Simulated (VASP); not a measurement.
Here is a VASP 6.6.1 calculation.

The input POSCAR:

```
Cu
1.0
    2.6276605998      0.0000000000      0.0000000000
   -1.3138302999      2.2756208319      0.0000000000
    0.0000000000      0.0000000000      8.5798262034
Cu
4
Direct
    1.0000000000      1.0000000000      1.0000000000
    1.0000000000      1.0000000000      0.5000000000
    0.3333333333      0.6666666667      0.2500000000
    0.6666666667      0.3333333333      0.7500000000
```

Contents of INCAR.step1:

```
PREC = Accurate
ENCUT = 520
ISMEAR = -1
SIGMA = 0.1
LREAL = False
LASPH = True
NELM = 60
NBANDS = 30
GGA = PE
ALGO = Normal
EDIFF = 1E-4
LWAVE = True
LCHARG = False
```

Contents of INCAR.step2:

```
PREC = Accurate
ENCUT = 520
EDIFF = 1E-7
ISMEAR = -1
SIGMA = 0.1
LREAL = False
LASPH = True
NELM = 60
ALGO = Normal
ISIF = 2
LWAVE = False
LCHARG = True
METAGGA = R2SCAN
LMIXTAU = True
LELF = True
LVHAR = True
NBANDS = 30
ISTART = 1
```

File KPOINTS:

```
regular mesh
0
Gamma
  16 16 5
```

Potentials or basis: VASP PAW PBE potentials, release 64 (Cu).

The run is started by

```bash
$ cat potpaw_PBE.64/Cu/POTCAR > POTCAR
$ cp INCAR.step1 INCAR
$ mpirun -np 1 vasp_std > vasp.out
$ cp INCAR.step2 INCAR
$ mpirun -np 1 vasp_std > vasp.out
```

Q: What does it give for the pressure?

A: -13.3 GPa.

Q: Predict the band gap on the k mesh.

A: Zero (bands 22 and 23 overlap by 5.21 eV).

Stress tensor (GPa, compression positive):
```
-13.26   0.00   0.00
  0.00 -13.26   0.00
  0.00   0.00 -13.35
```

Caveat: the cell stands under tension; the PAW data sets were made with another functional, which shifts forces and pressure a little.

The r2SCAN single point behind this (4 atoms in its input) took 3.5 min of wall time on one MPI rank of Intel Xeon 6975P-C (Granite Rapids). The host was shared, so the time is rough.
